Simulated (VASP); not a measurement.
# Na (Im-3m) in VASP: notebook, part 3 of 3

VASP 6.6.1. Earlier steps stand in the parts before.

## (5) Relaxation of cell and atoms, PBEsol, target pressure 120 GPa, at which the enthalpy is minimised

This run uses another cell than the first one, of 9.96 Å³/atom.

Contents of INCAR:

```
ALGO = Normal
EDIFF = 1E-7
EDIFFG = -0.004
ENCUT = 500
GGA = PS
GGA_COMPAT = F
IBRION = 2
ISIF = 3
ISMEAR = 0
LASPH = T
LCHARG = F
LREAL = F
LWAVE = F
NELM = 120
NELMIN = 4
NSW = 70
PREC = Accurate
PSTRESS = 1200.0
SIGMA = 0.1
```

Contents of KPOINTS:

```
k-points
0
Gamma
  22 22 22
```

Contents of POSCAR:

```
Na
1.0
   -1.3552192683      1.3552192683      1.3552192683
    1.3552192683     -1.3552192683      1.3552192683
    1.3552192683      1.3552192683     -1.3552192683
Na
1
Direct
    0.0000000000      0.0000000000      0.0000000000
```

Potentials or basis: VASP PAW PBE potentials, release 64 (Na_pv).

Started as:

```bash
cat potpaw_PBE.64/Na_pv/POTCAR > POTCAR
mpirun -np 1 vasp_std > vasp.out
```

OUTCAR:

```text
EDIFF = 1E-7
   EDIFFG = -0.004
   ENCUT = 500
   GGA = PS
   IBRION = 2
   ISIF = 3
   ISMEAR = 0
   LASPH = T
   LREAL = F
   NELM = 120
   NELMIN = 4
   NSW = 70
   PREC = Accurate
   PSTRESS = 1200.0

 ion  position               nearest neighbor table
   1  0.000  0.000  0.000-

  LATTYP: Found a body centered cubic cell.
 ALAT       =     2.7104385366

  Lattice vectors:

 A1 = (  -1.3552192683,   1.3552192683,   1.3552192683)
 A2 = (   1.3552192683,  -1.3552192683,   1.3552192683)
 A3 = (   1.3552192683,   1.3552192683,  -1.3552192683)

Analysis of symmetry for initial positions (statically):
=====================================================================
 Subroutine PRICEL returns:
 Original cell was already a primitive cell.

 Routine SETGRP: Setting up the symmetry group for a
 body centered cubic supercell.

 Subroutine GETGRP returns: Found 48 space group operations
 (whereof 48 operations were pure point group operations)
 out of a pool of 48 trial point group operations.

[... 168 lines left out ...]
  --------------------------------------------------------------------------------------
  -------------------------------------------------------------------------------------
  Total        7.5083547      7.5083547      7.5083547      0.0000000      0.0000000     -0.0000000
  in kB     1208.2774445   1208.2774445   1208.2774445      0.0000000      0.0000000     -0.0000000
  external PRESSURE =       8.2774445 kB  Pullay stress =    1200.0000000 kB
[... 61 lines left out ...]
--------------------------------------- Ionic step        3  -------------------------------------------

 number of electron       7.0000010 magnetization

 Free energy of the ion-electron system (eV)
  ---------------------------------------------------
  ext. energy  EPLUGINS =         0.00000000
  ---------------------------------------------------
  free energy    TOTEN  =         1.92005796 eV

  energy without entropy =        1.92117480  energy(sigma->0) =        1.92061638

 E-fermi :   8.9781     XC(G=0): -11.4042

 val. band max:        8.9370960558   @ k =  -0.3636   0.4091   0.1818
 cond. band min:       9.0129755785   @ k =  -0.4091   0.4545   0.0455
 fundamental gap:      0.0758795227
 Fermi energy:         8.9781014625

 k-point     1 :       0.0000    0.0000    0.0000
  band No.  band energies     occupation
      1     -17.3341      2.00000
      2     -17.3341      2.00000
      3     -17.3341      2.00000
      4       1.5239      2.00000
      5      31.2173      0.00000
      6      31.2173      0.00000
      7      31.2173      0.00000
[... 221 lines left out ...]
 k-point    24 :       0.1364    0.0909   -0.0000
  band No.  band energies     occupation
      1     -17.9329      2.00000
      2     -17.4587      2.00000
      3     -17.3783      2.00000
      4       3.3626      2.00000
      5      23.0855      0.00000
      6      25.1659      0.00000
      7      31.0640      0.00000

 [... further k-points ...]

------------------------ aborting loop because EDIFF is reached ----------------------------------------

  FORCE on cell =-STRESS in cart. coord.  units (eV):
  Direction    XX          YY          ZZ          XY          YZ          ZX
  --------------------------------------------------------------------------------------
  -------------------------------------------------------------------------------------
  Total        7.4733362      7.4733362      7.4733362     -0.0000000     -0.0000000      0.0000000
  in kB     1199.6895877   1199.6895877   1199.6895877     -0.0000000     -0.0000000      0.0000000
  external PRESSURE =      -0.3104123 kB  Pullay stress =    1200.0000000 kB
[... 20 lines left out ...]
  energy  without entropy=        1.9211747999  energy(sigma->0) =        1.92061638

  enthalpy is  TOTEN    =         9.3953278585 eV   P V=        7.4752699035

 reached required accuracy - stopping structural energy minimisation
```

OSZICAR:

```text
N       E                     dE             d eps       ncg     rms          rms(c)
DAV:   1     0.165819893055E+02    0.16582E+02   -0.44635E+03  4599   0.125E+03
DAV:   2     0.198667193402E+01   -0.14595E+02   -0.14577E+02  5474   0.129E+02
DAV:   3     0.190664269106E+01   -0.80029E-01   -0.80028E-01  5166   0.130E+01
[... 18 lines left out ...]
DAV:   2     0.191981570863E+01    0.70265E-03   -0.84973E-04  5103   0.740E-01    0.108E-01
DAV:   3     0.192004245221E+01    0.22674E-03   -0.37036E-04  5264   0.471E-01    0.122E-02
DAV:   4     0.192005777805E+01    0.15326E-04   -0.15261E-05  5509   0.101E-01    0.659E-04
DAV:   5     0.192005788233E+01    0.10428E-06   -0.68886E-08  4039   0.473E-03    0.396E-04
DAV:   6     0.192005795504E+01    0.72713E-07   -0.12499E-08  2380   0.269E-03
   3 F= 0.93953279E+01 E0= 0.93958863E+01  d E =-.580360E-04
```

Run time: 37 s. Hardware: 1 thread of Intel Xeon 8481C, shared host; peak memory 0.13 GiB.

Results:

- Free energy: 1.9201 eV
- Relaxed volume: 9.98 Å³/atom
- Relaxed cell: a = 2.349 Å, b = 2.349 Å, c = 2.349 Å, α = 109.47°, β = 109.47°, γ = 109.47°
- Space group after relaxing (to 0.1 Å): Im-3m (No. 229)
- Energy change on relaxing (the run minimises the enthalpy): -18.4 meV/atom
- Ionic steps: 3
- Pressure after relaxing: 120.0 GPa
- Band gap on the k mesh: zero (an odd number of electrons rules out a gap without spin polarisation)

Step by step:
| step | energy change (eV) | largest force (eV/Å) | pressure (GPa) | volume (Å³) |
| --- | --- | --- | --- | --- |
| 1 | 0.0000 | 0.0000 | 120.83 | 9.96 |
| 2 | -0.0554 | 0.0000 | 118.20 | 10.03 |
| 3 | -0.0184 | 0.0000 | 119.97 | 9.98 |

Final structure:
```xyz
1
Lattice="-1.3563 1.3563 1.3563 1.3563 -1.3563 1.3563 1.3563 1.3563 -1.3563" Properties=species:S:1:pos:R:3 pbc="T T T"
Na    0.0000    0.0000    0.0000
```

Levels at points of the mesh, in eV from the Fermi level:
| k point | band 1 | band 2 | band 3 | band 4 | band 5 | band 6 | band 7 |
| --- | --- | --- | --- | --- | --- | --- | --- |
| (0.00, 0.00, 0.00) | -26.31 | -26.31 | -26.31 | -7.45 | 22.24 | 22.24 | 22.24 |
| (0.50, 0.00, 0.00) | -27.96 | -26.73 | -26.35 | 1.66 | 2.10 | 13.92 | 19.46 |
| (0.50, 0.50, 0.50) | -27.28 | -27.28 | -27.28 | 5.17 | 5.17 | 12.06 | 12.06 |

Caveat: the cell is relaxed towards a set pressure, so the run minimises the enthalpy, not the energy; the PAW data sets were made with another functional, which shifts forces and pressure a little.

## (6) Single point, PBEsol

This run uses another cell than the first one, of 8.26 Å³/atom.

Contents of INCAR:

```
SYSTEM = Na
PREC     = Accurate       ! precision mode
ENCUT    = 500            ! plane-wave cutoff, eV
EDIFF    = 1E-6           ! SCF threshold, eV
ISMEAR   = 0              ! smearing method
SIGMA    = 0.1            ! smearing width, eV
LREAL    = .FALSE.        ! projectors in reciprocal space
LASPH    = .TRUE.         ! aspherical terms in the spheres
NELM     = 120            ! most SCF steps
ALGO     = Normal         ! electronic algorithm
ISIF     = 2              ! what is computed and relaxed
LWAVE    = .FALSE.        ! write WAVECAR
LCHARG   = .TRUE.         ! write CHGCAR
GGA      = PS             ! functional
LELF     = .TRUE.         ! ELF
LVHAR    = .TRUE.       
NBANDS   = 10             ! bands
GGA_COMPAT= .FALSE.
```

Contents of KPOINTS:

```
Automatic mesh
0
G
  14 14 14
  0 0 0
```

Contents of POSCAR:

```
Na
1.0
   -1.2736434531      1.2736434531      1.2736434531
    1.2736434531     -1.2736434531      1.2736434531
    1.2736434531      1.2736434531     -1.2736434531
Na
1
Direct
    0.0000000000      0.0000000000      0.0000000000
```

Potentials or basis: VASP PAW PBE potentials, release 64 (Na_pv).

Started as:

```bash
cat potpaw_PBE.64/Na_pv/POTCAR > POTCAR
mpirun -np 1 vasp_std > vasp.out
```

OUTCAR:

```text
SYSTEM = Na
   PREC = Accurate
   ENCUT = 500
   EDIFF = 1E-6
   ISMEAR = 0
   LREAL = .FALSE.
   LASPH = .TRUE.
   NELM = 120
   ISIF = 2
   GGA = PS

 ion  position               nearest neighbor table
   1  0.000  0.000  0.000-

  LATTYP: Found a body centered cubic cell.
 ALAT       =     2.5472869062

  Lattice vectors:

 A1 = (  -1.2736434531,   1.2736434531,   1.2736434531)
 A2 = (   1.2736434531,  -1.2736434531,   1.2736434531)
 A3 = (   1.2736434531,   1.2736434531,  -1.2736434531)

Analysis of symmetry for initial positions (statically):
=====================================================================
 Subroutine PRICEL returns:
 Original cell was already a primitive cell.

 Routine SETGRP: Setting up the symmetry group for a
 body centered cubic supercell.

 Subroutine GETGRP returns: Found 48 space group operations
 (whereof 48 operations were pure point group operations)
 out of a pool of 48 trial point group operations.

The static configuration has the point symmetry O_h .

Analysis of symmetry for dynamics (positions and initial velocities):
=====================================================================
 Subroutine PRICEL returns:
 Original cell was already a primitive cell.

 Routine SETGRP: Setting up the symmetry group for a
 body centered cubic supercell.

 Subroutine GETGRP returns: Found 48 space group operations
 (whereof 48 operations were pure point group operations)
 out of a pool of 48 trial point group operations.

The dynamic configuration has the point symmetry O_h .

 Subroutine INISYM returns: Found 48 space group operations
 (whereof 48 operations are pure point group operations),
 and found     1 'primitive' translations

----------------------------------------------------------------------------------------

[... 112 lines left out ...]
  Fermi-wavevector in a.u.,A,eV,Ry     =   1.548958  2.927106 32.644063  2.399271
  Thomas-Fermi vector in A             =   2.653834
   LORBIT       =      0    0 simple, 1 ext, 2 COOP (PROOUT), +10 PAW based schemes
   GGA     = PS    functional components
   LHFCALC =     F    Hartree Fock is set to
   AEXX    =    0.0000 exact exchange contribution
   IVDW    =     0    specifies the selected vdW correction
   LEPSILON=     F    determine dielectric tensor
   LRPA    =     F    only Hartree local field effects (RPA)
 non-spin polarized calculation
 Gauss-broadening in eV      SIGMA  =   0.10
  energy-cutoff  :      500.00
  volume of cell :        8.26
 maximum number of plane-waves:       236
   NGX =  7   NGY =  7   NGZ =  7

 number of electron       7.0000008 magnetization

 Free energy of the ion-electron system (eV)
  ---------------------------------------------------
  ext. energy  EPLUGINS =         0.00000000
  ---------------------------------------------------
  free energy    TOTEN  =         3.59666275 eV

  energy without entropy =        3.59850850  energy(sigma->0) =        3.59758563

 E-fermi :  11.6331     XC(G=0): -12.4077

 val. band max:       11.5954990157   @ k =  -0.4286   0.4286   0.0714
 cond. band min:      11.6390616418   @ k =   0.2857   0.2143   0.0000
 fundamental gap:      0.0435626261
 Fermi energy:        11.6331147547

 k-point     1 :       0.0000    0.0000    0.0000
  band No.  band energies     occupation
      1     -15.6182      2.00000
      2     -15.6182      2.00000
      3     -15.6182      2.00000
      4       3.4691      2.00000
      5      35.5401      0.00000
      6      35.5401      0.00000
      7      35.5401      0.00000
      8      38.4598      0.00000
      9      38.4598      0.00000
     10      40.1925      0.00000
[... 287 lines left out ...]
 k-point    24 :       0.3571    0.2857   -0.0000
  band No.  band energies     occupation
      1     -17.4803      2.00000
      2     -17.0701      2.00000
      3     -15.8929      2.00000
      4      14.8178      0.00000
      5      15.5101      0.00000
      6      19.5650      0.00000
      7      34.9271      0.00000
      8      38.6848      0.00000
      9      40.7747      0.00000
     10      41.9018      0.00000

 [... further k-points ...]

------------------------ aborting loop because EDIFF is reached ----------------------------------------

  FORCE on cell =-STRESS in cart. coord.  units (eV):
  Direction    XX          YY          ZZ          XY          YZ          ZX
  --------------------------------------------------------------------------------------
  -------------------------------------------------------------------------------------
  Total       10.4133765     10.4133765     10.4133765      0.0000000     -0.0000000     -0.0000000
  in kB     2018.8244744   2018.8244744   2018.8244744      0.0000000     -0.0000000     -0.0000000
  external PRESSURE =    2018.8244744 kB  Pullay stress =       0.0000000 kB

 VOLUME and BASIS-vectors are now :
 -----------------------------------------------------------------------------
  energy-cutoff  :      500.00
  volume of cell :        8.26
      direct lattice vectors                 reciprocal lattice vectors
    -1.273643453  1.273643453  1.273643453     0.000000000  0.392574546  0.392574546
     1.273643453 -1.273643453  1.273643453     0.392574546  0.000000000  0.392574546
     1.273643453  1.273643453 -1.273643453     0.392574546  0.392574546  0.000000000

 POSITION                                       TOTAL-FORCE (eV/Angst)
 -----------------------------------------------------------------------------------
      0.00000      0.00000      0.00000         0.000000      0.000000      0.000000
 -----------------------------------------------------------------------------------
    total drift:                                0.000000      0.000000     -0.000000

  FREE ENERGIE OF THE ION-ELECTRON SYSTEM (eV)
  ---------------------------------------------------
  free  energy   TOTEN  =         3.5966627547 eV

  energy  without entropy=        3.5985084970  energy(sigma->0) =        3.59758563
```

OSZICAR:

```text
N       E                     dE             d eps       ncg     rms          rms(c)
DAV:   1     0.348666397475E+02    0.34867E+02   -0.40946E+03  2160   0.942E+02
DAV:   2     0.393900467508E+01   -0.30928E+02   -0.30506E+02  2202   0.183E+02
DAV:   3     0.355272655299E+01   -0.38628E+00   -0.38605E+00  2492   0.211E+01
DAV:   4     0.355221412024E+01   -0.51243E-03   -0.51242E-03  2528   0.705E-01
DAV:   5     0.355221348558E+01   -0.63466E-06   -0.63476E-06  2384   0.229E-02    0.124E+00
DAV:   6     0.357534508269E+01    0.23132E-01   -0.79971E-04  2266   0.480E-01    0.788E-01
DAV:   7     0.359662070027E+01    0.21276E-01   -0.16386E-03  2186   0.497E-01    0.328E-02
DAV:   8     0.359665860228E+01    0.37902E-04   -0.22665E-05  2378   0.537E-02    0.141E-02
DAV:   9     0.359666207859E+01    0.34763E-05   -0.52733E-06  2260   0.416E-02    0.176E-03
DAV:  10     0.359666275475E+01    0.67616E-06   -0.30242E-07  1392   0.104E-02
   1 F= 0.35966628E+01 E0= 0.35975856E+01  d E =-.184574E-02
```

stdout:

```text
POSCAR found type information on POSCAR Na
 POSCAR found :  1 types and       1 ions
 scaLAPACK will be used
 -----------------------------------------------------------------------------
|                                                                             |
|                                                                             |
|     You enforced a specific xc type in the INCAR file but a different       |
|     I HOPE YOU KNOW WHAT YOU ARE DOING!                                     |
|                                                                             |
 -----------------------------------------------------------------------------

 LDA part: xc-table for (Slater+PW92), standard interpolation
 POSCAR, INCAR and KPOINTS ok, starting setup
 FFT: planning ... GRIDC
 FFT: planning ... GRID_SOFT
 FFT: planning ... GRID
 WAVECAR not read
 entering main loop
```

Run time: 3 s. Hardware: 1 thread of Intel Xeon (Emerald Rapids), shared host; peak memory 0.11 GiB.

Results:

- Free energy: 3.5967 eV
- Pressure: 201.9 GPa
- Band gap on the k mesh: zero (an odd number of electrons rules out a gap without spin polarisation)

Caveat: the cell stands under pressure; the PAW data sets were made with another functional, which shifts forces and pressure a little.

## (7) Overview

| task | cell | k mesh | gap on the mesh (eV) | pressure (GPa) |
| --- | --- | --- | --- | --- |
| relaxation of cell and atoms | relaxed to 400 GPa from a = 2.023 Å, angles 109.5°, 1 atom | 22 × 22 × 22 | none | 400.0 |
| single point | a = 2.347 Å, angles 109.5°, 1 atom | 22 × 22 × 22 | none | 120.8 |
| relaxation of cell and atoms | relaxed to 1e-06 GPa from a = 2.611 Å, angles 109.5°, 1 atom | 22 × 22 × 22 | none | 0.0 |
| relaxation of cell and atoms | relaxed to 120 GPa from a = 2.347 Å, angles 109.5°, 1 atom | 22 × 22 × 22 | none | 120.0 |
| single point | a = 2.206 Å, angles 109.5°, 1 atom | 14 × 14 × 14 | none | 201.9 |

Alike in all rows: level PBEsol; potentials or basis VASP PAW PBE potentials, release 64 (Na_pv); no spin polarisation; cutoff (eV) 500; smearing gaussian 0.1 eV.

Caveats: the PAW data sets were made with another functional, which shifts forces and pressure a little; the cell is relaxed towards a set pressure, so the run minimises the enthalpy, not the energy (at least some runs); the cell stands under pressure (at least some runs); atoms lie so close that the PAW spheres overlap strongly, which falsifies energies and pressures (at least some runs); the volume moved by over 15 % at a fixed basis, so the end points are rough (at least some runs).

Absolute energies hang on the potentials; compare differences alone.

The gap in the log of VASP goes by the Fermi energy; the results here count the filled bands.